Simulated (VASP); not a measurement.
# MgCO2 in VASP: single point with PBE+D3(BJ)

Aim: the single point of MgCO2 with PBE+D3(BJ).

Everything below comes from runs of VASP 6.6.1. Logs are shortened: lines on timing, memory, paths and dates and some standing lists are left out, and cuts for length are marked.

### 1 The cell of the first run

The cell holds a slab with vacuum, 4 atoms: a = 3.295 Å, b = 3.295 Å, c = 19.150 Å, α = 90.00°, β = 90.00°, γ = 120.00°.

### 2 Single point, PBE+D3(BJ)

Contents of INCAR:

```
ALGO = Normal ; DIPOL = 0.5 0.5 0.305
EDIFF = 1E-6 ; ENCUT = 520
GGA = PE ; GGA_COMPAT = F
IDIPOL = 3 ; ISIF = 2
ISMEAR = 0 ; IVDW = 12
LASPH = T ; LCHARG = F
LDIPOL = T ; LREAL = F
LWAVE = F ; NBANDS = 17
NELM = 120 ; NELMDL = -8
PREC = Accurate ; SIGMA = 0.05
```

Contents of KPOINTS:

```
k-points
0
Gamma
  9 9 1
```

Contents of POSCAR:

```
MgCO2
1.0
    3.2945171172      0.0000000000      0.0000000000
   -1.6472585586      2.8531355167      0.0000000000
    0.0000000000      0.0000000000     19.1500000000
Mg O C
1 2 1
Direct
    0.3333333333      0.6666666667      0.2088772846
    0.6666666667      0.3333333333      0.2088772846
    0.6666666667      1.3333333333      0.3707571802
    0.6666666667      1.3333333333      0.4308093995
```

Potentials or basis: VASP PAW PBE potentials, release 64 (Mg, O, C).

Run with:

```
> cat potpaw_PBE.64/Mg/POTCAR potpaw_PBE.64/O/POTCAR potpaw_PBE.64/C/POTCAR > POTCAR
> mpirun -np 1 vasp_std > vasp.out
```

OUTCAR:

```text
EDIFF = 1E-6
   ENCUT = 520
   GGA = PE
   ISIF = 2
   ISMEAR = 0
   IVDW = 12
   LASPH = T
   LREAL = F
   NELM = 120
   NELMDL = -8
   PREC = Accurate
 IVDW          = 12

 ion  position               nearest neighbor table
   1  0.333  0.667  0.209-   2 1.90   2 1.90   2 1.90
   2  0.667  0.333  0.209-   1 1.90   1 1.90   1 1.90
   3  0.667  0.333  0.371-   4 1.15
   4  0.667  0.333  0.431-   3 1.15

  LATTYP: Found a hexagonal cell.
 ALAT       =     3.2945171172
 C/A-ratio  =     5.8126879657

  Lattice vectors:

 A1 = (   3.2945171172,   0.0000000000,   0.0000000000)
 A2 = (  -1.6472585586,   2.8531355167,   0.0000000000)
 A3 = (   0.0000000000,   0.0000000000,  19.1500000000)

Analysis of symmetry for initial positions (statically):
=====================================================================
 Subroutine PRICEL returns:
 Original cell was already a primitive cell.

 Routine SETGRP: Setting up the symmetry group for a
 hexagonal supercell.

 Subroutine GETGRP returns: Found  6 space group operations
 (whereof  6 operations were pure point group operations)
 out of a pool of 24 trial point group operations.

The static configuration has the point symmetry C_3v.

Analysis of symmetry for dynamics (positions and initial velocities):
=====================================================================
 Subroutine PRICEL returns:
 Original cell was already a primitive cell.

 Routine SETGRP: Setting up the symmetry group for a
 hexagonal supercell.

 Subroutine GETGRP returns: Found  6 space group operations
 (whereof  6 operations were pure point group operations)
 out of a pool of 24 trial point group operations.

The dynamic configuration has the point symmetry C_3v.

 Subroutine INISYM returns: Found  6 space group operations
 (whereof  6 operations are pure point group operations),
 and found     1 'primitive' translations

----------------------------------------------------------------------------------------

                                     Primitive cell

  volume of cell :     180.0043

  direct lattice vectors                    reciprocal lattice vectors
     3.294517117  0.000000000  0.000000000     0.303534620  0.175245794  0.000000000
    -1.647258559  2.853135517  0.000000000     0.000000000  0.350491589  0.000000000
     0.000000000  0.000000000 19.150000000     0.000000000  0.000000000  0.052219321

  length of vectors
     3.294517117  3.294517117 19.150000000     0.350491589  0.350491589  0.052219321

  position of ions in fractional coordinates (direct lattice)
     0.333333333  0.666666667  0.208877285
     0.666666667  0.333333333  0.208877285
     0.666666667  0.333333333  0.370757180
     0.666666667  0.333333333  0.430809399

  ion indices of the primitive-cell ions
   primitive index   ion index
                 1           1
                 2           2
                 3           3
                 4           4

----------------------------------------------------------------------------------------

 KPOINTS: k-points

Automatic generation of k-mesh.
 Grid dimensions read from file:
 generate k-points for:    9    9    1

 Generating k-lattice:

  Cartesian coordinates                     Fractional coordinates (reciprocal lattice)
     0.033726069  0.019471755  0.000000000     0.111111111  0.000000000  0.000000000
     0.000000000  0.038943510  0.000000000     0.000000000  0.111111111  0.000000000
     0.000000000  0.000000000  0.052219321     0.000000000  0.000000000  1.000000000

  Length of vectors
     0.038943510  0.038943510  0.052219321

  Shift w.r.t. Gamma in fractional coordinates (k-lattice)
     0.000000000  0.000000000  0.000000000

 Subroutine IBZKPT returns following result:
 ===========================================

 Found     12 irreducible k-points:

 Following reciprocal coordinates:
            Coordinates               Weight
  0.000000  0.000000  0.000000      1.000000
  0.111111 -0.000000  0.000000      6.000000
  0.222222 -0.000000  0.000000      6.000000
  0.333333  0.000000  0.000000      6.000000
  0.444444 -0.000000  0.000000      6.000000
  0.111111  0.111111  0.000000      6.000000
  0.222222  0.111111  0.000000     12.000000
  0.333333  0.111111  0.000000     12.000000
  0.444444  0.111111  0.000000      6.000000
  0.222222  0.222222  0.000000      6.000000
  0.333333  0.222222  0.000000     12.000000
  0.333333  0.333333  0.000000      2.000000
   k-points           NKPTS =     12   k-points in BZ     NKDIM =     12   number of bands    NBANDS=     17
   number of dos      NEDOS =    301   number of ions     NIONS =      4
   total plane-waves  NPLWV = 112896
   dimension x,y,z NGX =    28 NGY =   28 NGZ =  144
   dimension x,y,z NGXF=    56 NGYF=   56 NGZF=  288
   ions per type =               1   2   1
   NGX,Y,Z   is equivalent  to a cutoff of  14.13, 14.13, 12.50 a.u.
   NGXF,Y,Z  is equivalent  to a cutoff of  28.26, 28.26, 25.00 a.u.
 SYSTEM =  unknown system
   PREC   = accura    normal or accurate (medium, high low for compatibility)
   ISTART =      0    job   : 0-new  1-cont  2-samecut
   ICHARG =      2    charge: 1-file 2-atom 10-const
   ISPIN  =      1    spin polarized calculation?
   LNONCOLLINEAR =      F non collinear calculations
   LSORBIT =      F    spin-orbit coupling
   LASPH  =      T    aspherical Exc in radial PAW
   ENCUT  =  520.0 eV  38.22 Ry    6.18 a.u.   6.13  6.13 35.61*2*pi/ulx,y,z
   NELM   =    120;   NELMIN=  2; NELMDL= -8     # of ELM steps
   EDIFF  = 0.1E-05   stopping-criterion for ELM
   LREAL  =      F    real-space projection
[... 7 lines left out ...]
   TEBEG  =    0.0;   TEEND  =   0.0 temperature during run
   PSTRESS=    0.0 pullay stress
   NELECT =      18.0000    total number of electrons
   NUPDOWN=      -1.0000    fix difference up-down
   EMIN   =  10.00;   EMAX   =-10.00  energy-range for DOS
   EFERMI =   0.00;   METHOD = LEGACY
   ISMEAR =     0;   SIGMA  =   0.05  broadening in eV -4-tet -1-fermi 0-gaus
   EFERMI_NEDOS =   21; number of points for ismear=-14 and -15
   IALGO  =     38    algorithm
   IMIX   =      4    mixing-type and parameters
     AMIX     =   0.40;   BMIX     =  1.00
     AMIX_MAG =   1.60;   BMIX_MAG =  1.00
  volume/ion in A,a.u.               =      45.00       303.68
  Fermi-wavevector in a.u.,A,eV,Ry     =   0.759868  1.435942  7.855990  0.577399
  Thomas-Fermi vector in A             =   1.858758
   LORBIT       =      0    0 simple, 1 ext, 2 COOP (PROOUT), +10 PAW based schemes
   GGA     = PE    functional components
   LHFCALC =     F    Hartree Fock is set to
   AEXX    =    0.0000 exact exchange contribution
   IVDW    =    12    specifies the selected vdW correction
   LEPSILON=     F    determine dielectric tensor
   LRPA    =     F    only Hartree local field effects (RPA)
 non-spin polarized calculation
 Gauss-broadening in eV      SIGMA  =   0.05
  energy-cutoff  :      520.00
  volume of cell :      180.00
 maximum number of plane-waves:      4914
 NGX is ok and might be reduce to    28
   NGX = 13   NGY = 13   NGZ = 71

 dipolmoment           0.000000      0.000000     -0.013079 electrons x Angstroem

 number of electron      17.9999996 magnetization

 dipolmoment           0.000000      0.000000      0.014507 electrons x Angstroem

 Free energy of the ion-electron system (eV)
  ---------------------------------------------------
  ext. energy  EPLUGINS =         0.00000000
  ---------------------------------------------------
  free energy    TOTEN  =       -25.63593069 eV

  energy without entropy =      -25.63593069  energy(sigma->0) =      -25.63593069

 E-fermi :  -3.4996     XC(G=0):  -3.4196

 val. band max:       -3.7580347804   @ k =   0.3333   0.3333   0.0000
 cond. band min:      -2.0744571484   @ k =   0.4444  -0.0000   0.0000
 fundamental gap:      1.6835776320
 Fermi energy:        -3.4995805498

 k-point     1 :       0.0000    0.0000    0.0000
  band No.  band energies     occupation
      1     -28.0524      2.00000
      2     -19.1307      2.00000
      3     -13.0499      2.00000
      4      -9.9274      2.00000
      5      -9.9274      2.00000
      6      -8.6821      2.00000
[... 9 lines left out ...]
     16       3.4787      0.00000
     17       3.9837      0.00000

 k-point     2 :       0.1111   -0.0000    0.0000
  band No.  band energies     occupation
      1     -28.0363      2.00000
      2     -19.0844      2.00000
      3     -13.0119      2.00000
      4     -10.1356      2.00000
      5      -9.9577      2.00000
      6      -8.5060      2.00000
[... 9 lines left out ...]
     16       3.7305      0.00000
     17       4.2342      0.00000

 k-point     3 :       0.2222   -0.0000    0.0000
  band No.  band energies     occupation
      1     -27.9953      2.00000
      2     -18.9647      2.00000
      3     -12.9143      2.00000
      4     -10.5462      2.00000
      5     -10.0334      2.00000
      6      -8.1527      2.00000
[... 9 lines left out ...]
     16       4.3580      0.00000
     17       4.9919      0.00000

 k-point     4 :       0.3333    0.0000    0.0000
  band No.  band energies     occupation
      1     -27.9479      2.00000
      2     -18.8241      2.00000
      3     -12.8006      2.00000
      4     -10.9242      2.00000
      5     -10.1177      2.00000
      6      -7.7922      2.00000
[... 9 lines left out ...]
     16       5.3041      0.00000
     17       5.8779      0.00000
[... 103 lines left out ...]
      1     -27.9270      2.00000
      2     -18.7622      2.00000
      3     -12.7507      2.00000
      4     -10.9257      2.00000
      5     -10.3387      2.00000
      6      -7.6150      2.00000
[... 9 lines left out ...]
     16       5.9205      0.00000
     17       6.2809      0.00000

 k-point    11 :       0.3333    0.2222    0.0000
  band No.  band energies     occupation
      1     -27.9031      2.00000
      2     -18.6903      2.00000
      3     -12.6930      2.00000
      4     -10.9841      2.00000
      5     -10.5048      2.00000
      6      -7.4163      2.00000
[... 9 lines left out ...]
     16       6.0150      0.00000
     17       6.4707      0.00000

 k-point    12 :       0.3333    0.3333    0.0000
  band No.  band energies     occupation
      1     -27.8949      2.00000
      2     -18.6658      2.00000
      3     -12.6733      2.00000
      4     -10.7901      2.00000
      5     -10.7873      2.00000
      6      -7.3410      2.00000
[... 9 lines left out ...]
     16       6.9100      0.00000
     17       7.2860      0.00000

------------------------ aborting loop because EDIFF is reached ----------------------------------------

 vacuum level on the upper side and lower side of the slab       (xc-potential included)         0.041        -0.228

 Edisp (eV)   -0.34247

 E8    (eV) :    -0.1211

  FORCE on cell =-STRESS in cart. coord.  units (eV):
  Direction    XX          YY          ZZ          XY          YZ          ZX
  --------------------------------------------------------------------------------------
  -------------------------------------------------------------------------------------
  Total       0.20314     0.20314    -0.50207    -0.00000     0.00000    -0.00000
  in kB       1.80813     1.80813    -4.46883    -0.00000     0.00000    -0.00000
  external pressure =       -0.28 kB  Pullay stress =        0.00 kB

 VOLUME and BASIS-vectors are now :
 -----------------------------------------------------------------------------
  energy-cutoff  :      520.00
  volume of cell :      180.00
      direct lattice vectors                 reciprocal lattice vectors
     3.294517117  0.000000000  0.000000000     0.303534620  0.175245794  0.000000000
    -1.647258559  2.853135517  0.000000000     0.000000000  0.350491589  0.000000000
     0.000000000  0.000000000 19.150000000     0.000000000  0.000000000  0.052219321

 POSITION                                       TOTAL-FORCE (eV/Angst)
 -----------------------------------------------------------------------------------
     -0.00000      1.90209      4.00000         0.000000      0.000000     -0.074754
      1.64726      0.95105      4.00000         0.000000      0.000000     -0.041403
      1.64726      0.95105      7.10000         0.000000      0.000000      0.803294
      1.64726      0.95105      8.25000        -0.000000      0.000000     -0.687137
 -----------------------------------------------------------------------------------
    total drift:                               -0.000000      0.000000     -0.000624

  FREE ENERGIE OF THE ION-ELECTRON SYSTEM (eV)
  ---------------------------------------------------
  free  energy   TOTEN  =       -25.9784043168 eV

  energy  without entropy=      -25.9784043168  energy(sigma->0) =      -25.97840432

 vacuum level on the upper side and lower side of the slab         2.006         1.735
```

Wall time 93 s (1 thread of Intel Xeon 8481C, shared host); peak memory 0.35 GiB.

Results:

```
Free energy                : -25.9784 eV
Largest force              : 0.803 eV/Å
Band gap on the k mesh     : 1.68 eV (least direct gap 1.77 eV)
Dispersion energy per atom : -0.086 eV
```

Forces on the atoms (eV/Å):
```
Mg   0.000  0.000 -0.075
O    0.000  0.000 -0.041
O    0.000  0.000  0.803
C    0.000  0.000 -0.687
```

Levels at points of the mesh, in eV from the valence-band top:
```
           k point  band 6  band 7  band 8  band 9  band 10  band 11  band 12  band 13
(0.00, 0.00, 0.00)   -4.92   -0.92   -0.35   -0.35     3.58     4.01     4.01     5.25
```
